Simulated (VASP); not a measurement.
Sr8Sn7O24 (a cell with a defect), 39 atoms in the cell. The cell holds a defect, 39 atoms: a = 8.117 Å, b = 8.117 Å, c = 8.117 Å, α = 90.00°, β = 90.00°, γ = 90.00°. 

```yaml
Program: VASP 6.6.1
Task: single point
Functional: PBEsol
Potentials_or_basis: VASP PAW PBE potentials, release 64 (Sr_sv, Sn_d, O)
Cutoff: 520 eV
k_mesh: 1 × 1 × 1, shifted
Occupations: fermi-dirac, width 0.05 eV
Spin: collinear spin
Fixed_moment: 1 μB
Dipole_correction: no
Charge: 1
Further_INCAR_settings: LREAL = Auto; ALGO = Normal; EDIFF = 1e-06; NBANDS = 190; ISYM = 0; NELECT = 321.0
```

Potentials or basis: VASP PAW PBE potentials, release 64 (Sr_sv, Sn_d, O).

Command:

```sh
$ cat potpaw_PBE.64/Sr_sv/POTCAR potpaw_PBE.64/Sn_d/POTCAR potpaw_PBE.64/O/POTCAR > POTCAR
$ mpirun -np 1 vasp_std > vasp.out
```

Hardware: 1 thread of Intel Xeon 8259CL, on a shared host.

Task: Estimate the wall time of this run.

Result: Wall time 71 min on 1 thread of Intel Xeon 8259CL, on a shared host, peak memory 1 GiB. Counts: scf iterations 39, k points 4.
